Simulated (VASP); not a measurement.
# LaTeAu (P6_3mc) in VASP: single point with PBE

Aim: the single point of LaTeAu with PBE.

Program: VASP 6.6.1. These are calculated values, not measurements. Logs are shortened: lines on timing, memory, paths and dates and some standing lists are left out, and cuts for length are marked.

## 1. The cell of the first run

It takes space group P6_3mc (No. 186, hexagonal). Conventional cell: a = 4.539 Å, b = 4.539 Å, c = 10.219 Å, α = 90.00°, β = 90.00°, γ = 120.00°. La (site symmetry 3m) has 3 Au at 3.03 Å and 6 Te at 3.38 to 3.97 Å within 4.0 Å. Within 3.9 Å of Au (site symmetry 3m) lie 4 Te at 3.00 to 3.66 Å and 3 La at 3.03 Å. Te (site symmetry 3m) has 4 Au at 3.00 to 3.66 Å and 6 La at 3.38 to 3.97 Å within 4.0 Å.

## 2. Single point, PBE

File INCAR:

```
ALGO = Normal
EDIFF = 1E-6
ENCUT = 500
GGA = PE
GGA_COMPAT = False
ISIF = 2
ISMEAR = -1
LASPH = True
LCHARG = False
LMAXMIX = 6
LREAL = False
LWAVE = False
NBANDS = 37
NELM = 200
PREC = Accurate
SIGMA = 0.0253
```

File KPOINTS:

```
k-points
0
Gamma
  6 6 3
```

File POSCAR:

```
LaTeAu
1.0
    4.5388904100     -0.0000002781      0.0000000000
   -2.2694449642      3.9307945391      0.0000000000
    0.0000000000      0.0000000000     10.2188473370
La Au Te
2 2 2
Direct
    0.0000000000      0.0000000000      0.0322390594
    0.0000000000      0.0000000000      0.5322390594
    0.3333333333      0.6666666667      0.1811956183
    0.6666666667      0.3333333333      0.6811956183
    0.3333333333      0.6666666667      0.8234653223
    0.6666666667      0.3333333333      0.3234653223
```

Potentials or basis: VASP PAW PBE potentials, release 64 (La, Au, Te).

On the command line:

```console
> cat potpaw_PBE.64/La/POTCAR potpaw_PBE.64/Au/POTCAR potpaw_PBE.64/Te/POTCAR > POTCAR
> mpirun -np 1 vasp_std > vasp.out
```

OUTCAR:

```text
EDIFF = 1E-6
   ENCUT = 500
   GGA = PE
   ISIF = 2
   ISMEAR = -1
   LASPH = True
   LREAL = False
   NELM = 200
   PREC = Accurate

 ion  position               nearest neighbor table
   1  0.000  0.000  0.032-   3 3.03   3 3.03   3 3.03   5 3.38   5 3.38   5 3.38
   2  0.000  0.000  0.532-   4 3.03   4 3.03   4 3.03   6 3.38   6 3.38   6 3.38
   3  0.333  0.667  0.181-   6 3.00   6 3.00   6 3.00   1 3.03   1 3.03   1 3.03
   4  0.667  0.333  0.681-   5 3.00   5 3.00   5 3.00   2 3.03   2 3.03   2 3.03
   5  0.333  0.667  0.823-   4 3.00   4 3.00   4 3.00   1 3.38   1 3.38   1 3.38
   6  0.667  0.333  0.323-   3 3.00   3 3.00   3 3.00   2 3.38   2 3.38   2 3.38

  LATTYP: Found a hexagonal cell.
 ALAT       =     4.5388904100
 C/A-ratio  =     2.2513976796

  Lattice vectors:

 A1 = (   4.5388904100,  -0.0000002781,   0.0000000000)
 A2 = (  -2.2694449642,   3.9307945391,   0.0000000000)
 A3 = (   0.0000000000,   0.0000000000,  10.2188473370)

Analysis of symmetry for initial positions (statically):
=====================================================================
 Subroutine PRICEL returns:
 Original cell was already a primitive cell.

 Routine SETGRP: Setting up the symmetry group for a
 hexagonal supercell.

 Subroutine GETGRP returns: Found 12 space group operations
 (whereof  6 operations were pure point group operations)
 out of a pool of 24 trial point group operations.

The static configuration has the point symmetry C_3v.
 The point group associated with its full space group is C_6v.

Analysis of symmetry for dynamics (positions and initial velocities):
=====================================================================
 Subroutine PRICEL returns:
 Original cell was already a primitive cell.

 Routine SETGRP: Setting up the symmetry group for a
 hexagonal supercell.

 Subroutine GETGRP returns: Found 12 space group operations
 (whereof  6 operations were pure point group operations)
 out of a pool of 24 trial point group operations.

The dynamic configuration has the point symmetry C_3v.
 The point group associated with its full space group is C_6v.

 Subroutine INISYM returns: Found 12 space group operations
 (whereof  6 operations are pure point group operations),
 and found     1 'primitive' translations

----------------------------------------------------------------------------------------

                                     Primitive cell

  volume of cell :     182.3190

  direct lattice vectors                    reciprocal lattice vectors
     4.538890410 -0.000000278  0.000000000     0.220318171  0.127200738  0.000000000
    -2.269444964  3.930794539  0.000000000     0.000000016  0.254401502  0.000000000
     0.000000000  0.000000000 10.218847337     0.000000000  0.000000000  0.097858395

  length of vectors
     4.538890410  4.538890410 10.218847337     0.254401502  0.254401502  0.097858395

  position of ions in fractional coordinates (direct lattice)
     0.000000000  0.000000000  0.032239059
     0.000000000  0.000000000  0.532239059
     0.333333333  0.666666667  0.181195618
     0.666666667  0.333333333  0.681195618
     0.333333333  0.666666667  0.823465322
     0.666666667  0.333333333  0.323465322

  ion indices of the primitive-cell ions
   primitive index   ion index
                 1           1
                 2           2
                 3           3
                 4           4
                 5           5
                 6           6

----------------------------------------------------------------------------------------

 KPOINTS: k-points

Automatic generation of k-mesh.
 Grid dimensions read from file:
 generate k-points for:    6    6    3

 Generating k-lattice:

  Cartesian coordinates                     Fractional coordinates (reciprocal lattice)
     0.036719695  0.021200123  0.000000000     0.166666667  0.000000000  0.000000000
     0.000000003  0.042400250  0.000000000     0.000000000  0.166666667  0.000000000
     0.000000000  0.000000000  0.032619465     0.000000000  0.000000000  0.333333333

  Length of vectors
     0.042400250  0.042400250  0.032619465

  Shift w.r.t. Gamma in fractional coordinates (k-lattice)
     0.000000000  0.000000000  0.000000000

 Subroutine IBZKPT returns following result:
 ===========================================

 Found     14 irreducible k-points:

 Following reciprocal coordinates:
            Coordinates               Weight
  0.000000  0.000000  0.000000      1.000000
  0.166667  0.000000  0.000000      6.000000
  0.333333  0.000000  0.000000      6.000000
  0.500000  0.000000  0.000000      3.000000
  0.166667  0.166667  0.000000      6.000000
  0.333333  0.166667  0.000000     12.000000
  0.333333  0.333333  0.000000      2.000000
  0.000000  0.000000  0.333333      2.000000
  0.166667  0.000000  0.333333     12.000000
  0.333333  0.000000  0.333333     12.000000
  0.500000  0.000000  0.333333      6.000000
  0.166667  0.166667  0.333333     12.000000
  0.333333  0.166667  0.333333     24.000000
  0.333333  0.333333  0.333333      4.000000
   k-points           NKPTS =     14   k-points in BZ     NKDIM =     14   number of bands    NBANDS=     37
   number of dos      NEDOS =    301   number of ions     NIONS =      6
   total plane-waves  NPLWV = 103680
   dimension x,y,z NGX =    36 NGY =   36 NGZ =   80
   dimension x,y,z NGXF=    72 NGYF=   72 NGZF=  160
   ions per type =               2   2   2
   NGX,Y,Z   is equivalent  to a cutoff of  13.19, 13.19, 13.01 a.u.
   NGXF,Y,Z  is equivalent  to a cutoff of  26.37, 26.37, 26.03 a.u.
 SYSTEM =  unknown system
   PREC   = accura    normal or accurate (medium, high low for compatibility)
   ISTART =      0    job   : 0-new  1-cont  2-samecut
   ICHARG =      2    charge: 1-file 2-atom 10-const
   ISPIN  =      1    spin polarized calculation?
   LNONCOLLINEAR =      F non collinear calculations
   LSORBIT =      F    spin-orbit coupling
   LASPH  =      T    aspherical Exc in radial PAW
   ENCUT  =  500.0 eV  36.75 Ry    6.06 a.u.   8.28  8.28 18.63*2*pi/ulx,y,z
   NELM   =    200;   NELMIN=  2; NELMDL= -5     # of ELM steps
   EDIFF  = 0.1E-05   stopping-criterion for ELM
   LREAL  =      F    real-space projection
[... 7 lines left out ...]
   TEBEG  =    0.0;   TEEND  =   0.0 temperature during run
   PSTRESS=    0.0 pullay stress
   NELECT =      56.0000    total number of electrons
   NUPDOWN=      -1.0000    fix difference up-down
   EMIN   =  10.00;   EMAX   =-10.00  energy-range for DOS
   EFERMI =   0.00;   METHOD = LEGACY
   ISMEAR =    -1;   SIGMA  =   0.03  broadening in eV -4-tet -1-fermi 0-gaus
   EFERMI_NEDOS =   21; number of points for ismear=-14 and -15
   IALGO  =     38    algorithm
   IMIX   =      4    mixing-type and parameters
     AMIX     =   0.40;   BMIX     =  1.00
     AMIX_MAG =   1.60;   BMIX_MAG =  1.00
  volume/ion in A,a.u.               =      30.39       205.06
  Fermi-wavevector in a.u.,A,eV,Ry     =   1.104571  2.087336 16.600148  1.220076
  Thomas-Fermi vector in A             =   2.241045
   LORBIT       =      0    0 simple, 1 ext, 2 COOP (PROOUT), +10 PAW based schemes
   GGA     = PE    functional components
   LHFCALC =     F    Hartree Fock is set to
   AEXX    =    0.0000 exact exchange contribution
   IVDW    =     0    specifies the selected vdW correction
   LEPSILON=     F    determine dielectric tensor
   LRPA    =     F    only Hartree local field effects (RPA)
 non-spin polarized calculation
  energy-cutoff  :      500.00
  volume of cell :      182.32
 maximum number of plane-waves:      4647
 NGX is ok and might be reduce to    36

 number of electron      56.0000005 magnetization

 Free energy of the ion-electron system (eV)
  ---------------------------------------------------
  ext. energy  EPLUGINS =         0.00000000
  ---------------------------------------------------
  free energy    TOTEN  =       -28.28078058 eV

  energy without entropy =      -28.27932464  energy(sigma->0) =      -28.28005261

 E-fermi :   7.8779     XC(G=0):  -9.7365

 val. band max:        7.5593000011   @ k =   0.0000   0.0000   0.3333
 cond. band min:       7.9232178077   @ k =   0.1667   0.0000   0.0000
 fundamental gap:      0.3639178067
 Fermi energy:         7.8779339293

 k-point     1 :       0.0000    0.0000    0.0000
  band No.  band energies     occupation
      1     -25.8331      2.00000
      2     -25.8317      2.00000
      3      -9.6972      2.00000
      4      -9.6025      2.00000
      5      -9.4906      2.00000
      6      -9.4906      2.00000
[... 29 lines left out ...]
     36       8.9716      0.00000
     37       8.9870      0.00000

 k-point     2 :       0.1667    0.0000    0.0000
  band No.  band energies     occupation
      1     -25.8299      2.00000
      2     -25.8286      2.00000
      3      -9.6735      2.00000
      4      -9.5925      2.00000
      5      -9.5510      2.00000
      6      -9.5405      2.00000
[... 29 lines left out ...]
     36       8.9804      0.00000
     37       8.9983      0.00000

 k-point     3 :       0.3333    0.0000    0.0000
  band No.  band energies     occupation
      1     -25.8235      2.00000
      2     -25.8223      2.00000
      3      -9.6729      2.00000
      4      -9.6516      2.00000
      5      -9.6217      2.00000
      6      -9.5642      2.00000
[... 29 lines left out ...]
     36       8.9758      0.00000
     37       9.0034      0.00000

 k-point     4 :       0.5000    0.0000    0.0000
  band No.  band energies     occupation
      1     -25.8202      2.00000
      2     -25.8191      2.00000
      3      -9.7280      2.00000
      4      -9.7014      2.00000
      5      -9.6006      2.00000
      6      -9.5526      2.00000
[... 29 lines left out ...]
     36       8.9792      0.00000
     37       8.9944      0.00000

 k-point     5 :       0.1667    0.1667    0.0000
  band No.  band energies     occupation
      1     -25.8251      2.00000
      2     -25.8238      2.00000
      3      -9.6404      2.00000
      4      -9.6338      2.00000
      5      -9.6086      2.00000
      6      -9.5695      2.00000
[... 29 lines left out ...]
     36       9.0018      0.00000
     37       9.0096      0.00000

 k-point     6 :       0.3333    0.1667    0.0000
  band No.  band energies     occupation
      1     -25.8202      2.00000
      2     -25.8191      2.00000
      3      -9.6981      2.00000
      4      -9.6754      2.00000
      5      -9.6010      2.00000
      6      -9.5671      2.00000
[... 29 lines left out ...]
     36       9.0109      0.00000
     37       9.0320      0.00000

 k-point     7 :       0.3333    0.3333    0.0000
  band No.  band energies     occupation
      1     -25.8186      2.00000
      2     -25.8175      2.00000
      3      -9.6643      2.00000
      4      -9.6643      2.00000
      5      -9.6193      2.00000
      6      -9.6193      2.00000
[... 29 lines left out ...]
     36       9.0248      0.00000
     37       9.0398      0.00000

 k-point     8 :       0.0000    0.0000    0.3333
  band No.  band energies     occupation
      1     -25.8328      2.00000
      2     -25.8321      2.00000
      3      -9.6741      2.00000
      4      -9.6268      2.00000
      5      -9.4894      2.00000
      6      -9.4894      2.00000
[... 29 lines left out ...]
     36       8.9758      0.00000
     37       8.9819      0.00000

 k-point     9 :       0.1667    0.0000    0.3333
  band No.  band energies     occupation
      1     -25.8296      2.00000
      2     -25.8289      2.00000
      3      -9.6539      2.00000
      4      -9.6136      2.00000
      5      -9.5479      2.00000
      6      -9.5429      2.00000
[... 29 lines left out ...]
     36       8.9765      0.00000
     37       8.9950      0.00000

 k-point    10 :       0.3333    0.0000    0.3333
  band No.  band energies     occupation
      1     -25.8232      2.00000
      2     -25.8226      2.00000
      3      -9.6679      2.00000
      4      -9.6574      2.00000
      5      -9.6070      2.00000
      6      -9.5785      2.00000
[... 29 lines left out ...]
     36       8.9911      0.00000
     37       9.0207      0.00000

 k-point    11 :       0.5000    0.0000    0.3333
  band No.  band energies     occupation
      1     -25.8199      2.00000
      2     -25.8194      2.00000
      3      -9.7214      2.00000
      4      -9.7081      2.00000
      5      -9.5887      2.00000
      6      -9.5647      2.00000
[... 29 lines left out ...]
     36       8.9753      0.00000
     37       9.0050      0.00000

 k-point    12 :       0.1667    0.1667    0.3333
  band No.  band energies     occupation
      1     -25.8248      2.00000
      2     -25.8241      2.00000
      3      -9.6323      2.00000
      4      -9.6313      2.00000
      5      -9.6055      2.00000
      6      -9.5836      2.00000
[... 29 lines left out ...]
     36       8.9644      0.00000
     37       9.0205      0.00000

 k-point    13 :       0.3333    0.1667    0.3333
  band No.  band energies     occupation
      1     -25.8199      2.00000
      2     -25.8194      2.00000
      3      -9.6925      2.00000
      4      -9.6812      2.00000
      5      -9.5889      2.00000
      6      -9.5670      2.00000
[... 29 lines left out ...]
     36       8.9757      0.00000
     37       9.0385      0.00000

 k-point    14 :       0.3333    0.3333    0.3333
  band No.  band energies     occupation
      1     -25.8183      2.00000
      2     -25.8178      2.00000
      3      -9.6633      2.00000
      4      -9.6633      2.00000
      5      -9.6203      2.00000
      6      -9.6203      2.00000
[... 29 lines left out ...]
     36       9.0105      0.00000
     37       9.0656      0.00000

------------------------ aborting loop because EDIFF is reached ----------------------------------------

  FORCE on cell =-STRESS in cart. coord.  units (eV):
  Direction    XX          YY          ZZ          XY          YZ          ZX
  --------------------------------------------------------------------------------------
  -------------------------------------------------------------------------------------
  Total       -0.1327411     -0.1327411     -0.1305559      0.0000000      0.0000000      0.0000000
  in kB       -1.1664980     -1.1664980     -1.1472952      0.0000000      0.0000000      0.0000000
  external PRESSURE =      -1.1600971 kB  Pullay stress =       0.0000000 kB

 VOLUME and BASIS-vectors are now :
 -----------------------------------------------------------------------------
  energy-cutoff  :      500.00
  volume of cell :      182.32
      direct lattice vectors                 reciprocal lattice vectors
     4.538890410 -0.000000278  0.000000000     0.220318171  0.127200738  0.000000000
    -2.269444964  3.930794539  0.000000000     0.000000016  0.254401502  0.000000000
     0.000000000  0.000000000 10.218847337     0.000000000  0.000000000  0.097858395

 POSITION                                       TOTAL-FORCE (eV/Angst)
 -----------------------------------------------------------------------------------
      0.00000      0.00000      0.32945         0.000000      0.000000      0.009066
      0.00000      0.00000      5.43887         0.000000     -0.000000      0.009066
      0.00000      2.62053      1.85161         0.000000     -0.000000     -0.011126
      2.26945      1.31026      6.96103        -0.000000      0.000000     -0.011126
      0.00000      2.62053      8.41487         0.000000     -0.000000      0.002060
      2.26945      1.31026      3.30544        -0.000000      0.000000      0.002060
 -----------------------------------------------------------------------------------
    total drift:                                0.000000      0.000000      0.004940

  FREE ENERGIE OF THE ION-ELECTRON SYSTEM (eV)
  ---------------------------------------------------
  free  energy   TOTEN  =       -28.2807805779 eV

  energy  without entropy=      -28.2793246369  energy(sigma->0) =      -28.28005261
```

Wall time 1.9 min (1 thread of Intel Xeon (Emerald Rapids), shared host); peak memory 0.37 GiB.

Results:

```yaml
Free_energy: -28.2808 eV
Pressure: -0.1 GPa
Largest_force: 0.011 eV/Å
Band_gap_on_the_k_mesh: zero (bands 28 and 29 overlap by 0.02 eV)
```

Forces on the atoms (eV/Å):
```
La   0.000  0.000  0.009
La   0.000  0.000  0.009
Au   0.000  0.000 -0.011
Au   0.000  0.000 -0.011
Te   0.000  0.000  0.002
Te   0.000  0.000  0.002
```

Levels at points of the mesh, in eV from the Fermi level:
| k point | band 24 | band 25 | band 26 | band 27 | band 28 | band 29 | band 30 | band 31 | band 32 | band 33 |
| --- | --- | --- | --- | --- | --- | --- | --- | --- | --- | --- |
| (0.00, 0.00, 0.00) | -2.04 | -2.04 | -1.78 | -1.78 | 0.06 | 0.08 | 0.58 | 0.58 | 0.59 | 0.66 |
| (0.50, 0.00, 0.00) | -3.20 | -2.85 | -2.31 | -2.26 | -0.69 | 0.55 | 0.69 | 0.71 | 0.86 | 0.99 |

Caveat: spin-orbit coupling is left out, which moves the levels of the heavy elements.

The gap in the log of VASP goes by the Fermi energy; the results here count the filled bands.